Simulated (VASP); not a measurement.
# Ta2Al5 (P2/m) in VASP: single point with PBE

Aim: the single point of Ta2Al5 with PBE.

All numbers are computed with VASP 6.6.1; they aren't measurements. Logs are shortened: lines on timing, memory, paths and dates and some standing lists are left out, and cuts for length are marked.

## Step 1: The cell of the first run

The structure is monoclinic, space group P2/m (No. 10). The conventional cell has a = 6.866 Å, b = 2.847 Å, c = 6.927 Å, α = 90.00°, β = 118.51°, γ = 90.00°. Ta (site symmetry m) has 3 Ta at 2.85 to 2.96 Å and 10 Al at 2.86 to 2.94 Å within 3.8 Å. Al (site symmetry m) has 6 Al at 2.60 to 2.85 Å and 4 Ta at 2.92 to 2.94 Å within 3.4 Å. Within 3.4 Å of Al (site symmetry m) lie 6 Al at 2.60 to 2.96 Å and 4 Ta at 2.88 to 2.91 Å. Al (site symmetry 2/m) has 6 Al at 2.66 to 2.85 Å and 4 Ta at 2.86 Å within 3.5 Å.

## Step 2: Single point, PBE

The input, INCAR:

```
SYSTEM = Ta2Al5
ALGO = Fast
EDIFF = 1E-7
ENCUT = 520
GGA = PE
ISIF = 2
ISMEAR = 0
LASPH = .True.
LCHARG = .False.
LREAL = .False.
LWAVE = .False.
NBANDS = 28
NELM = 80
PREC = Accurate
SIGMA = 0.1
```

The input, KPOINTS:

```
k-points
0
Gamma
  6 10 6
  0 0 0
```

The input, POSCAR:

```
Ta2Al5
1.0
    6.8663213843      0.0000000000      0.0101754129
    0.0000000000      2.8471313831      0.0000000000
   -3.3155112101      0.0000000000      6.0823246735
Ta Al
2 5
Direct
    0.6517751810      0.5000000000      0.2396496426
    0.3482248190      0.5000000000      0.7603503574
    0.9362440002      0.0000000000      0.6497287909
    0.0637559998      0.0000000000      0.3502712091
    0.2376813511      0.0000000000      0.0607806772
    0.7623186489      0.0000000000      0.9392193228
    0.5000000000      0.0000000000      0.5000000000
```

Potentials or basis: VASP PAW PBE potentials, release 64 (Ta_pv, Al).

Started as:

```sh
cat potpaw_PBE.64/Ta_pv/POTCAR potpaw_PBE.64/Al/POTCAR > POTCAR
mpirun -np 1 vasp_std > vasp.out
```

OUTCAR:

```text
SYSTEM = Ta2Al5
   EDIFF = 1E-7
   ENCUT = 520
   GGA = PE
   ISIF = 2
   ISMEAR = 0
   LASPH = .True.
   LREAL = .False.
   NELM = 80
   PREC = Accurate

 ion  position               nearest neighbor table
   1  0.652  0.500  0.240-   7 2.86   7 2.86   5 2.88   5 2.88   6 2.91   6 2.91   4 2.92   4 2.92
                             3 2.94   3 2.94   2 2.96
   2  0.348  0.500  0.760-   7 2.86   7 2.86   6 2.88   6 2.88   5 2.91   5 2.91   3 2.92   3 2.92
                             4 2.94   4 2.94   1 2.96
   3  0.936  0.000  0.650-   5 2.60   4 2.61   7 2.66   6 2.78   2 2.92   2 2.92   1 2.94   1 2.94
[... 5 lines left out ...]
   6  0.762  0.000  0.939-   4 2.60   7 2.70   3 2.78   2 2.88   2 2.88   1 2.91   1 2.91   5 2.96

   7  0.500  0.000  0.500-   3 2.66   4 2.66   5 2.70   6 2.70   1 2.86   2 2.86   1 2.86   2 2.86

  LATTYP: Found a simple monoclinic cell.
 ALAT       =     6.8663289239
 B/A-ratio  =     0.4146511789
 C/A-ratio  =     1.0088776460
 COS(beta)  =    -0.4773145081

  Lattice vectors:

 A1 = (   6.8663213843,   0.0000000000,   0.0101754129)
 A2 = (   0.0000000000,   2.8471313831,   0.0000000000)
 A3 = (  -3.3155112101,   0.0000000000,   6.0823246735)

Analysis of symmetry for initial positions (statically):
=====================================================================
 Subroutine PRICEL returns:
 Original cell was already a primitive cell.

 Routine SETGRP: Setting up the symmetry group for a
 simple monoclinic supercell.

 Subroutine GETGRP returns: Found  4 space group operations
 (whereof  4 operations were pure point group operations)
 out of a pool of  4 trial point group operations.

The static configuration has the point symmetry C_2h.

Analysis of symmetry for dynamics (positions and initial velocities):
=====================================================================
 Subroutine PRICEL returns:
 Original cell was already a primitive cell.

 Routine SETGRP: Setting up the symmetry group for a
 simple monoclinic supercell.

 Subroutine GETGRP returns: Found  4 space group operations
 (whereof  4 operations were pure point group operations)
 out of a pool of  4 trial point group operations.

The dynamic configuration has the point symmetry C_2h.

 Subroutine INISYM returns: Found  4 space group operations
 (whereof  4 operations are pure point group operations),
 and found     1 'primitive' translations

[... 110 lines left out ...]
   ISIF   =      2    stress and relaxation
   ISYM   =      2    0-nonsym 1-usesym 2-fastsym
   POTIM  = 0.5000    time-step for ionic-motion
   TEBEG  =    0.0;   TEEND  =   0.0 temperature during run
   PSTRESS=    0.0 pullay stress
   NELECT =      37.0000    total number of electrons
   NUPDOWN=      -1.0000    fix difference up-down
   EMIN   =  10.00;   EMAX   =-10.00  energy-range for DOS
   EFERMI =   0.00;   METHOD = LEGACY
   ISMEAR =     0;   SIGMA  =   0.10  broadening in eV -4-tet -1-fermi 0-gaus
   EFERMI_NEDOS =   21; number of points for ismear=-14 and -15
   IALGO  =     68    algorithm
   IMIX   =      4    mixing-type and parameters
     AMIX     =   0.40;   BMIX     =  1.00
     AMIX_MAG =   1.60;   BMIX_MAG =  1.00
  volume/ion in A,a.u.               =      17.00       114.72
  Fermi-wavevector in a.u.,A,eV,Ry     =   1.109068  2.095834 16.735593  1.230031
  Thomas-Fermi vector in A             =   2.245603
   LORBIT       =      0    0 simple, 1 ext, 2 COOP (PROOUT), +10 PAW based schemes
   GGA     = PE    functional components
   LHFCALC =     F    Hartree Fock is set to
   AEXX    =    0.0000 exact exchange contribution
   IVDW    =     0    specifies the selected vdW correction
   LEPSILON=     F    determine dielectric tensor
   LRPA    =     F    only Hartree local field effects (RPA)
 non-spin polarized calculation
 RMM-DIIS sequential band-by-band and
 Gauss-broadening in eV      SIGMA  =   0.10
  energy-cutoff  :      520.00
  volume of cell :      119.00
 maximum number of plane-waves:      3224
 NGX is ok and might be reduce to    54

 number of electron      36.9999996 magnetization

 Free energy of the ion-electron system (eV)
  ---------------------------------------------------
  ext. energy  EPLUGINS =         0.00000000
  ---------------------------------------------------
  free energy    TOTEN  =       -43.59952165 eV

  energy without entropy =      -43.58823803  energy(sigma->0) =      -43.59387984

 E-fermi :   7.1929     XC(G=0): -10.8858

 val. band max:        7.1832883595   @ k =   0.1667   0.3000   0.1667
 cond. band min:       7.1975981362   @ k =   0.0000   0.4000   0.0000
 fundamental gap:      0.0143097768
 Fermi energy:         7.1928753165

 k-point     1 :       0.0000    0.0000    0.0000
  band No.  band energies     occupation
      1     -27.3672      2.00000
      2     -27.2789      2.00000
      3     -27.2449      2.00000
      4     -27.0678      2.00000
      5     -26.7083      2.00000
      6     -26.6832      2.00000
[... 733 lines left out ...]
     27      10.2739      0.00000
     28      11.4374      0.00000

 [... further k-points ...]

------------------------ aborting loop because EDIFF is reached ----------------------------------------

  FORCE on cell =-STRESS in cart. coord.  units (eV):
  Direction    XX          YY          ZZ          XY          YZ          ZX
  --------------------------------------------------------------------------------------
  -------------------------------------------------------------------------------------
  Total        0.0185175      0.0097914      0.0096920      0.0000000      0.0000000     -0.0140958
  in kB        0.2493109      0.1318262      0.1304888      0.0000000      0.0000000     -0.1897785
  external PRESSURE =       0.1705420 kB  Pullay stress =       0.0000000 kB

 VOLUME and BASIS-vectors are now :
 -----------------------------------------------------------------------------
  energy-cutoff  :      520.00
  volume of cell :      119.00
      direct lattice vectors                 reciprocal lattice vectors
     6.866321384  0.000000000  0.010175413     0.145520838  0.000000000  0.079324271
     0.000000000  2.847131383  0.000000000     0.000000000  0.351230718  0.000000000
    -3.315511210  0.000000000  6.082324673    -0.000243449  0.000000000  0.164278117

 POSITION                                       TOTAL-FORCE (eV/Angst)
 -----------------------------------------------------------------------------------
      3.68074      1.42357      1.46426         0.001687      0.000000     -0.009314
     -0.12993      1.42357      4.62824        -0.001687      0.000000      0.009314
      4.27437      0.00000      3.96139        -0.002103     -0.000000      0.004366
     -0.72356      0.00000      2.13111         0.002103      0.000000     -0.004366
      1.43048      0.00000      0.37211        -0.007179      0.000000     -0.004900
      2.12033      0.00000      5.72039         0.007179     -0.000000      0.004900
      1.77541      0.00000      3.04625         0.000000      0.000000      0.000000
 -----------------------------------------------------------------------------------
    total drift:                                0.000000      0.000000     -0.000000

  FREE ENERGIE OF THE ION-ELECTRON SYSTEM (eV)
  ---------------------------------------------------
  free  energy   TOTEN  =       -43.5995216457 eV

  energy  without entropy=      -43.5882380340  energy(sigma->0) =      -43.59387984
```

OSZICAR:

```text
N       E                     dE             d eps       ncg     rms          rms(c)
DAV:   1     0.201308834628E+03    0.20131E+03   -0.17250E+04  6816   0.116E+03
DAV:   2    -0.367314577238E+02   -0.23804E+03   -0.23114E+03  7896   0.283E+02
DAV:   3    -0.450006703575E+02   -0.82692E+01   -0.80819E+01  8732   0.474E+01
DAV:   4    -0.451519543253E+02   -0.15128E+00   -0.15062E+00  8224   0.627E+00
DAV:   5    -0.451546111689E+02   -0.26568E-02   -0.26563E-02  8232   0.956E-01    0.190E+01
RMM:   6    -0.438601470948E+02    0.12945E+01   -0.32218E+00  7640   0.797E+00    0.863E+00
RMM:   7    -0.436037902641E+02    0.25636E+00   -0.96705E-01  7890   0.443E+00    0.270E+00
RMM:   8    -0.436052086535E+02   -0.14184E-02   -0.27916E-01  8834   0.219E+00    0.544E-01
RMM:   9    -0.436000953021E+02    0.51134E-02   -0.54881E-02  7320   0.125E+00    0.326E-01
RMM:  10    -0.435996384876E+02    0.45681E-03   -0.15425E-02  8688   0.539E-01    0.151E-01
RMM:  11    -0.435996873177E+02   -0.48830E-04   -0.26208E-03  9525   0.225E-01    0.132E-01
RMM:  12    -0.435995397702E+02    0.14755E-03   -0.37332E-04  8396   0.949E-02    0.392E-02
RMM:  13    -0.435995169087E+02    0.22861E-04   -0.15828E-04  8496   0.569E-02    0.314E-02
RMM:  14    -0.435995199363E+02   -0.30275E-05   -0.32421E-05  9040   0.291E-02    0.258E-02
RMM:  15    -0.435995206803E+02   -0.74409E-06   -0.81584E-06  9024   0.118E-02    0.416E-02
RMM:  16    -0.435995217331E+02   -0.10527E-05   -0.19161E-06  8250   0.714E-03    0.774E-03
RMM:  17    -0.435995216457E+02    0.87393E-07   -0.45822E-07  6905   0.315E-03
   1 F= -.43599522E+02 E0= -.43593880E+02  d E =-.112836E-01
```

stdout:

```text
POSCAR found type information on POSCAR TaAl
 POSCAR found :  2 types and       7 ions
 scaLAPACK will be used
 LDA part: xc-table for (Slater+PW92), standard interpolation
 POSCAR, INCAR and KPOINTS ok, starting setup
 FFT: planning ... GRIDC
 FFT: planning ... GRID_SOFT
 FFT: planning ... GRID
 WAVECAR not read
 entering main loop
```

Run time: 12 min. Hardware: 1 thread of Intel Xeon Platinum 8259CL at 2.50GHz (Skylake/Cascade Lake), shared host; peak memory 0.47 GiB.

What came out:

```yaml
Free_energy: -43.5995 eV
Pressure: 0.0 GPa
Largest_force: 0.009 eV/Å
Band_gap_on_the_k_mesh: zero (an odd number of electrons rules out a gap without spin polarisation)
```

Forces on the atoms (eV/Å):
```
Ta   0.002  0.000 -0.009
Ta  -0.002  0.000  0.009
Al  -0.002  0.000  0.004
Al   0.002  0.000 -0.004
Al  -0.007  0.000 -0.005
Al   0.007  0.000  0.005
Al   0.000  0.000  0.000
```

Levels at points of the mesh, in eV from the Fermi level:
| k point | band 14 | band 15 | band 16 | band 17 | band 18 | band 19 | band 20 | band 21 | band 22 | band 23 |
| --- | --- | --- | --- | --- | --- | --- | --- | --- | --- | --- |
| (0.00, 0.00, 0.00) | -2.09 | -1.71 | -1.54 | -1.17 | -0.51 | 0.45 | 2.25 | 2.48 | 2.60 | 2.85 |
| (0.50, 0.00, 0.00) | -3.18 | -2.68 | -1.71 | -1.55 | -0.60 | 0.53 | 1.52 | 2.37 | 2.51 | 2.91 |
| (0.00, 0.50, 0.00) | -2.22 | -2.05 | -1.94 | -1.49 | -1.41 | -0.46 | -0.13 | 1.04 | 1.19 | 1.49 |
| (0.50, 0.50, 0.00) | -2.80 | -2.47 | -2.38 | -0.97 | -0.74 | -0.15 | -0.13 | 0.53 | 1.43 | 2.22 |
| (0.00, 0.00, 0.50) | -2.93 | -2.67 | -1.99 | -1.27 | -0.92 | 0.34 | 1.49 | 2.38 | 2.42 | 2.47 |
| (0.50, 0.00, 0.50) | -3.04 | -2.12 | -1.90 | -1.86 | -0.60 | 1.25 | 2.01 | 2.25 | 2.48 | 2.59 |
| (0.00, 0.50, 0.50) | -2.37 | -2.32 | -2.21 | -1.86 | -1.27 | 0.75 | 0.97 | 1.06 | 1.46 | 1.65 |
| (0.50, 0.50, 0.50) | -2.89 | -2.36 | -2.17 | -1.44 | -1.33 | -0.42 | -0.29 | 0.71 | 1.51 | 1.82 |

Caveat: spin-orbit coupling is left out, which moves the levels of the heavy elements.
